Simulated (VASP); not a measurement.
# La2O3 (P-1) in VASP: single point with PBE

Aim: the single point of La2O3 with PBE.

Program: VASP 6.6.1. These are calculated values, not measurements. Logs are shortened: lines on timing, memory, paths and dates and some standing lists are left out, and cuts for length are marked.

### Step 1. The cell of the first run

The typed cell holds 5 atoms: a = 3.941 Å, b = 3.941 Å, c = 6.188 Å, α = 90.00°, β = 90.00°, γ = 120.00°.

### Step 2. Single point, PBE

INCAR reads:

```
PREC = Accurate ; ENCUT = 600
EDIFF = 1E-6 ; ISMEAR = -1
SIGMA = 0.01 ; LREAL = F
LASPH = T ; NELM = 200
ALGO = Normal ; ISIF = 2
LWAVE = F ; LCHARG = F
GGA = PE ; NBANDS = 28
GGA_COMPAT = F ; LMAXMIX = 6
```

KPOINTS reads:

```
Automatic mesh
0
Gamma
  6 6 4
```

POSCAR reads:

```
La2O3
1.0
    3.9405726867     -0.0000000289      0.0000000000
   -1.9702863183      3.4126360666      0.0000000000
    0.0000000000      0.0000000000      6.1878594180
La O
2 3
Direct
    0.6695046330      0.3306761856      0.7528389289
    0.3304953664      0.6693238140      0.2471610714
    0.6680784379      0.3318324146      0.3535638795
    0.3319215614      0.6681675850      0.6464361208
    0.0000000000      0.0000000000      0.0000000000
```

Potentials or basis: VASP PAW PBE potentials, release 64 (La, O).

Launch:

```sh
> cat potpaw_PBE.64/La/POTCAR potpaw_PBE.64/O/POTCAR > POTCAR
> mpirun -np 1 vasp_std > vasp.out
```

OUTCAR:

```text
PREC = Accurate
   ENCUT = 600
   EDIFF = 1E-6
   ISMEAR = -1
   LREAL = F
   LASPH = T
   NELM = 200
   ISIF = 2
   GGA = PE

 ion  position               nearest neighbor table
   1  0.670  0.331  0.753-   4 2.35   4 2.35   4 2.40   3 2.47   5 2.73   5 2.75   5 2.75
   2  0.330  0.669  0.247-   3 2.35   3 2.35   3 2.40   4 2.47   5 2.73   5 2.75   5 2.75
   3  0.668  0.332  0.354-   2 2.35   2 2.35   2 2.40   1 2.47
   4  0.332  0.668  0.646-   1 2.35   1 2.35   1 2.40   2 2.47
   5  0.000  0.000  0.000-   1 2.73   2 2.73   2 2.75   1 2.75   1 2.75   2 2.75

  LATTYP: Found a hexagonal cell.
 ALAT       =     3.9405726867
 C/A-ratio  =     1.5702944496

  Lattice vectors:

 A1 = (   3.9405726867,  -0.0000000289,   0.0000000000)
 A2 = (  -1.9702863183,   3.4126360666,   0.0000000000)
 A3 = (   0.0000000000,   0.0000000000,   6.1878594180)

Analysis of symmetry for initial positions (statically):
=====================================================================
 Subroutine PRICEL returns:
 Original cell was already a primitive cell.

 Routine SETGRP: Setting up the symmetry group for a
 hexagonal supercell.

 Subroutine GETGRP returns: Found  2 space group operations
 (whereof  2 operations were pure point group operations)
 out of a pool of 24 trial point group operations.

The static configuration has the point symmetry S_2 .

Analysis of symmetry for dynamics (positions and initial velocities):
=====================================================================
 Subroutine PRICEL returns:
 Original cell was already a primitive cell.

 Routine SETGRP: Setting up the symmetry group for a
 hexagonal supercell.

 Subroutine GETGRP returns: Found  2 space group operations
 (whereof  2 operations were pure point group operations)
 out of a pool of 24 trial point group operations.

The dynamic configuration has the point symmetry S_2 .

 Subroutine INISYM returns: Found  2 space group operations
 (whereof  2 operations are pure point group operations),
 and found     1 'primitive' translations

----------------------------------------------------------------------------------------

                                     Primitive cell

  volume of cell :      83.2127

  direct lattice vectors                    reciprocal lattice vectors
     3.940572687 -0.000000029  0.000000000     0.253770222  0.146514303  0.000000000
    -1.970286318  3.412636067  0.000000000     0.000000002  0.293028610  0.000000000
     0.000000000  0.000000000  6.187859418     0.000000000  0.000000000  0.161606774

  length of vectors
     3.940572687  3.940572687  6.187859418     0.293028610  0.293028610  0.161606774

  position of ions in fractional coordinates (direct lattice)
     0.669504633  0.330676186  0.752838929
     0.330495366  0.669323814  0.247161071
     0.668078438  0.331832415  0.353563880
     0.331921561  0.668167585  0.646436121
     0.000000000  0.000000000  0.000000000

  ion indices of the primitive-cell ions
   primitive index   ion index
                 1           1
                 2           2
                 3           3
                 4           4
                 5           5

----------------------------------------------------------------------------------------

 KPOINTS: Automatic mesh

Automatic generation of k-mesh.
 Grid dimensions read from file:
 generate k-points for:    6    6    4

 Generating k-lattice:

  Cartesian coordinates                     Fractional coordinates (reciprocal lattice)
     0.042295037  0.024419051  0.000000000     0.166666667 -0.000000000  0.000000000
     0.000000000  0.048838102  0.000000000     0.000000000  0.166666667  0.000000000
     0.000000000  0.000000000  0.040401694     0.000000000  0.000000000  0.250000000

  Length of vectors
     0.048838102  0.048838102  0.040401694

  Shift w.r.t. Gamma in fractional coordinates (k-lattice)
     0.000000000  0.000000000  0.000000000

 Subroutine IBZKPT returns following result:
 ===========================================

 Found     76 irreducible k-points:

 Following reciprocal coordinates:
            Coordinates               Weight
  0.000000  0.000000  0.000000      1.000000
  0.166667  0.000000  0.000000      2.000000
 -0.000000  0.166667  0.000000      2.000000
 -0.166667  0.166667  0.000000      2.000000
  0.333333  0.000000  0.000000      2.000000
 -0.000000  0.333333  0.000000      2.000000
[... 16 lines left out ...]
 -0.000000  0.166667  0.250000      2.000000
 -0.166667  0.166667  0.250000      2.000000
 [... further k-points ...]
   k-points           NKPTS =     76   k-points in BZ     NKDIM =     76   number of bands    NBANDS=     28
   number of dos      NEDOS =    301   number of ions     NIONS =      5
   total plane-waves  NPLWV =  51200
   dimension x,y,z NGX =    32 NGY =   32 NGZ =   50
   dimension x,y,z NGXF=    64 NGYF=   64 NGZF=  100
   ions per type =               2   3
   NGX,Y,Z   is equivalent  to a cutoff of  13.50, 13.50, 13.43 a.u.
   NGXF,Y,Z  is equivalent  to a cutoff of  27.00, 27.00, 26.87 a.u.
 SYSTEM =  unknown system
   PREC   = accura    normal or accurate (medium, high low for compatibility)
   ISTART =      0    job   : 0-new  1-cont  2-samecut
   ICHARG =      2    charge: 1-file 2-atom 10-const
   ISPIN  =      1    spin polarized calculation?
   LNONCOLLINEAR =      F non collinear calculations
   LSORBIT =      F    spin-orbit coupling
   LASPH  =      T    aspherical Exc in radial PAW
   ENCUT  =  600.0 eV  44.10 Ry    6.64 a.u.   7.87  7.87 12.36*2*pi/ulx,y,z
   NELM   =    200;   NELMIN=  2; NELMDL= -5     # of ELM steps
   EDIFF  = 0.1E-05   stopping-criterion for ELM
   LREAL  =      F    real-space projection
   EDIFFG = 0.1E-04   stopping-criterion for IOM
   NSW    =      0    number of steps for IOM
   IBRION =     -1    ionic relax: 0-MD 1-quasi-New 2-CG
   NFREE  =      0    steps in history (QN), initial steepest desc. (CG)
   ISIF   =      2    stress and relaxation
   ISYM   =      2    0-nonsym 1-usesym 2-fastsym
   POTIM  = 0.5000    time-step for ionic-motion
   TEBEG  =    0.0;   TEEND  =   0.0 temperature during run
   PSTRESS=    0.0 pullay stress
   NELECT =      40.0000    total number of electrons
   NUPDOWN=      -1.0000    fix difference up-down
   EMIN   =  10.00;   EMAX   =-10.00  energy-range for DOS
   EFERMI =   0.00;   METHOD = LEGACY
   ISMEAR =    -1;   SIGMA  =   0.01  broadening in eV -4-tet -1-fermi 0-gaus
   EFERMI_NEDOS =   21; number of points for ismear=-14 and -15
   IALGO  =     38    algorithm
   IMIX   =      4    mixing-type and parameters
     AMIX     =   0.40;   BMIX     =  1.00
     AMIX_MAG =   1.60;   BMIX_MAG =  1.00
  volume/ion in A,a.u.               =      16.64       112.31
  Fermi-wavevector in a.u.,A,eV,Ry     =   1.282424  2.423430 22.376289  1.644611
  Thomas-Fermi vector in A             =   2.414736
   LORBIT       =      0    0 simple, 1 ext, 2 COOP (PROOUT), +10 PAW based schemes
   GGA     = PE    functional components
   LHFCALC =     F    Hartree Fock is set to
   AEXX    =    0.0000 exact exchange contribution
   IVDW    =     0    specifies the selected vdW correction
   LEPSILON=     F    determine dielectric tensor
   LRPA    =     F    only Hartree local field effects (RPA)
 non-spin polarized calculation
  energy-cutoff  :      600.00
  volume of cell :       83.21
 maximum number of plane-waves:      2804
   NGX = 15   NGY = 15   NGZ = 25

 number of electron      39.9999999 magnetization

 Free energy of the ion-electron system (eV)
  ---------------------------------------------------
  ext. energy  EPLUGINS =         0.00000000
  ---------------------------------------------------
  free energy    TOTEN  =       -41.82835489 eV

  energy without entropy =      -41.82835489  energy(sigma->0) =      -41.82835489

 E-fermi :   6.0882     XC(G=0): -10.3849

 val. band max:        5.7990251683   @ k =   0.5000   0.5000   0.5000
 cond. band min:       9.6365742172   @ k =   0.5000   0.0000   0.0000
 fundamental gap:      3.8375490490
 Fermi energy:         6.0882180518

 k-point     1 :       0.0000    0.0000    0.0000
  band No.  band energies     occupation
      1     -24.0591      2.00000
      2     -23.8411      2.00000
      3     -11.0608      2.00000
      4      -9.8576      2.00000
      5      -9.3957      2.00000
      6      -7.5470      2.00000
[... 20 lines left out ...]
     27      11.1091      0.00000
     28      11.2752      0.00000

 k-point     2 :       0.1667    0.0000    0.0000
  band No.  band energies     occupation
      1     -24.0153      2.00000
      2     -23.8227      2.00000
      3     -11.0855      2.00000
      4     -10.3246      2.00000
      5      -9.6872      2.00000
      6      -7.6118      2.00000
[... 20 lines left out ...]
     27      11.2277      0.00000
     28      11.3031      0.00000

 k-point     3 :      -0.0000    0.1667    0.0000
  band No.  band energies     occupation
      1     -24.0153      2.00000
      2     -23.8227      2.00000
      3     -11.0854      2.00000
      4     -10.3245      2.00000
      5      -9.6872      2.00000
      6      -7.6121      2.00000
[... 20 lines left out ...]
     27      11.2265      0.00000
     28      11.2895      0.00000

 k-point     4 :      -0.1667    0.1667    0.0000
  band No.  band energies     occupation
      1     -24.0166      2.00000
      2     -23.8226      2.00000
      3     -11.0769      2.00000
      4     -10.2977      2.00000
      5      -9.6764      2.00000
      6      -7.6415      2.00000
[... 578 lines left out ...]
     27      11.1593      0.00000
     28      11.2622      0.00000

 k-point    23 :      -0.0000    0.1667    0.2500
  band No.  band energies     occupation
      1     -23.9885      2.00000
      2     -23.8509      2.00000
      3     -11.0773      2.00000
      4     -10.3644      2.00000
      5      -9.6044      2.00000
      6      -7.5643      2.00000
[... 20 lines left out ...]
     27      11.1241      0.00000
     28      11.2272      0.00000

 k-point    24 :      -0.1667    0.1667    0.2500
  band No.  band energies     occupation
      1     -23.9893      2.00000
      2     -23.8513      2.00000
      3     -11.0520      2.00000
      4     -10.2997      2.00000
      5      -9.7069      2.00000
      6      -7.6139      2.00000
[... 20 lines left out ...]
     27      11.1847      0.00000
     28      11.2546      0.00000

 [... further k-points ...]

------------------------ aborting loop because EDIFF is reached ----------------------------------------

  FORCE on cell =-STRESS in cart. coord.  units (eV):
  Direction    XX          YY          ZZ          XY          YZ          ZX
  --------------------------------------------------------------------------------------
  -------------------------------------------------------------------------------------
  Total       -0.3503960     -0.0260762     -0.2112781      0.2861479      0.0951670     -0.1704413
  in kB       -6.7465219     -0.5020715     -4.0679468      5.5094907      1.8323457     -3.2816749
  external PRESSURE =      -3.7721800 kB  Pullay stress =       0.0000000 kB

 VOLUME and BASIS-vectors are now :
 -----------------------------------------------------------------------------
  energy-cutoff  :      600.00
  volume of cell :       83.21
      direct lattice vectors                 reciprocal lattice vectors
     3.940572687 -0.000000029  0.000000000     0.253770222  0.146514303  0.000000000
    -1.970286318  3.412636067  0.000000000     0.000000002  0.293028610  0.000000000
     0.000000000  0.000000000  6.187859418     0.000000000  0.000000000  0.161606774

 POSITION                                       TOTAL-FORCE (eV/Angst)
 -----------------------------------------------------------------------------------
      1.98670      1.12848      4.65846        -0.125992      0.070769     -0.003398
     -0.01642      2.28416      1.52940         0.125992     -0.070769      0.003398
      1.97881      1.13242      2.18780        -0.119716      0.069438      0.048440
     -0.00852      2.28021      4.00006         0.119716     -0.069438     -0.048440
      0.00000      0.00000      0.00000        -0.000000      0.000000      0.000000
 -----------------------------------------------------------------------------------
    total drift:                                0.000004      0.000003     -0.000005

  FREE ENERGIE OF THE ION-ELECTRON SYSTEM (eV)
  ---------------------------------------------------
  free  energy   TOTEN  =       -41.8283548855 eV

  energy  without entropy=      -41.8283548855  energy(sigma->0) =      -41.82835489
```

It took 7.6 min on 1 thread of AMD EPYC 7R13, shared host; peak memory 0.37 GiB.

Results:

| Quantity | Value |
| --- | --- |
| Free energy | -41.8284 eV |
| Pressure | -0.4 GPa |
| Largest force | 0.147 eV/Å |
| Band gap on the k mesh | 3.84 eV (least direct gap 3.97 eV) |

Forces in eV/Å, atoms in the order of the input:
```
La  -0.126  0.071 -0.003
La   0.126 -0.071  0.003
O   -0.120  0.069  0.048
O    0.120 -0.069 -0.048
O    0.000  0.000  0.000
```

Caveat: spin-orbit coupling is left out, which moves the levels of the heavy elements. A k mesh can miss the band edges.
